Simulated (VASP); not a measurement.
Crystal: Ta3Si.

```xyz
8
Lattice="2.7875 1.6093 5.1756 -2.7875 1.6093 5.1756 0.0000 -3.2187 5.1756" Properties=species:S:1:pos:R:3 pbc="T T T"
Ta   -0.9291   -1.6095    6.4487
Ta    1.8584    0.0002    6.4487
Ta   -0.9293    1.6093    6.4487
Ta    0.9291    1.6095    9.0779
Ta   -1.8584   -0.0002    9.0779
Ta    0.9293   -1.6093    9.0779
Si    0.0000    0.0000    5.1750
Si    0.0000    0.0000   10.3516
```

```yaml
Program: VASP 6.6.1
Task: relaxation of cell and atoms
Functional: PBE
Potentials_or_basis: VASP PAW PBE potentials, release 64 (Ta_pv, Si)
Cutoff: 600 eV
k_mesh: 6 × 6 × 6
Occupations: gaussian, width 0.1 eV
Spin: no spin polarisation
```

At the start: pressure 28.0 GPa; volume 17.41 Å³/atom.

Task: Where does the relaxation end?

Result: Over 18 steps the energy falls by 722.8 meV/atom and the volume is 18.67 Å³/atom (+7.2 %); space group R-3 (No. 148, to 0.1 Å) before and after.

Step by step:
| step | energy change (eV) | largest force (eV/Å) | pressure (GPa) | volume (Å³) |
| --- | --- | --- | --- | --- |
| 1 | 0.0000 | 6.1093 | 28.05 | 139.30 |
| 2 | 2.0682 | 0.9973 | -28.55 | 210.23 |
| 3 | -3.6548 | 1.6960 | -12.06 | 164.30 |
| 4 | -3.7147 | 1.9285 | -9.58 | 161.55 |
| 5 | -3.7204 | 2.0672 | -8.14 | 160.09 |
| 6 | -5.1788 | 1.1730 | 1.79 | 146.96 |
| 7 | -5.2861 | 0.7005 | 7.25 | 142.47 |
| 8 | -5.5495 | 0.9442 | 0.42 | 149.64 |
| 9 | -5.5958 | 0.6155 | 1.83 | 147.54 |
| 10 | -5.6970 | 0.3399 | -2.77 | 151.22 |
| 11 | -5.6971 | 0.3408 | -2.63 | 151.10 |
| 12 | -5.7631 | 0.2115 | 0.69 | 148.02 |
| 13 | -5.7631 | 0.2114 | 0.70 | 148.01 |
| 14 | -5.7756 | 0.1536 | 0.01 | 148.78 |
| 15 | -5.7777 | 0.1255 | -0.39 | 149.24 |
| 16 | -5.7809 | 0.0731 | 0.50 | 148.68 |
| 17 | -5.7810 | 0.0775 | 0.38 | 148.76 |
| 18 | -5.7822 | 0.0286 | -0.14 | 149.35 |

Final structure:
```yaml
crystal:
  lattice:
    - [2.76996, 1.59924, 5.61898]
    - [-2.76996, 1.59924, 5.61898]
    - [0.00000, -3.19847, 5.61898]
  atoms:
    - { symbol: Ta, position: [0.10853, 0.42014, 0.78119] }
    - { symbol: Ta, position: [0.78119, 0.10853, 0.42014] }
    - { symbol: Ta, position: [0.42014, 0.78119, 0.10853] }
    - { symbol: Ta, position: [0.89147, 0.57986, 0.21881] }
    - { symbol: Ta, position: [0.21881, 0.89147, 0.57986] }
    - { symbol: Ta, position: [0.57986, 0.21881, 0.89147] }
    - { symbol: Si, position: [0.33194, 0.33194, 0.33194] }
    - { symbol: Si, position: [0.66806, 0.66806, 0.66806] }
```

Run time: the PBE cell relaxation behind this (8 atoms in its input) took 80 min of wall time on one MPI rank of Intel Xeon Platinum 8488C (Sapphire Rapids). Launch command: `mpirun -np 1 vasp_std > vasp.out`. The host was shared, so the time is rough.
